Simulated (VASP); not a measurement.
Runs of VASP 6.6.1 on Nb. The structure is that of space group Pm-3m (No. 221), or close to it. The cells are those of the table. This isn't the form of Nb at room conditions, which is bcc.

```csv
task,cell,k mesh,cutoff (eV),gap on the mesh (eV),pressure (GPa),relaxed volume (Å³/atom)
relaxation of cell and atoms,"relaxed from a = 2.729 Å, 1 atom",20 × 20 × 20,600,none,0.0,19.92
single point,"a = 2.674 Å, 1 atom",6 × 6 × 6,520,none,9.5,-
relaxation of cell and atoms,"relaxed from a = 2.674 Å, 1 atom",6 × 6 × 6,600,none,-0.2,20.34
single point,"a = 2.711 Å, 1 atom",20 × 20 × 20,520,none,(a),-
single point,"a = 2.729 Å, 1 atom",6 × 6 × 6,520,none,-0.2,-
```

Alike in all rows: level r2SCAN; potentials or basis VASP PAW PBE potentials, release 64 (Nb_sv); no spin polarisation; smearing gaussian 0.1 eV.

Task: Fill in the values left out.

Result: (a) -0.1.

Caveats: some runs use coarse meshes; the PAW data sets were made with another functional, which shifts forces and pressure a little.

A k mesh can miss the band edges, and the runs leave out spin-orbit coupling on Nb.

A gap of «none» marks levels without a gap at the run's occupations.

Wall time of the runs: r2SCAN single point (3 runs), 9.5 to 86 s each; r2SCAN cell relaxation (2 runs), 42 s to 5.8 min each. They ran on one MPI rank of AMD EPYC 9R45 (Zen 5). Launch command: `mpirun -np 1 vasp_std > vasp.out`. The times give a sense of scale, and aren't a controlled comparison. The hosts were shared with other jobs, which can slow a run.
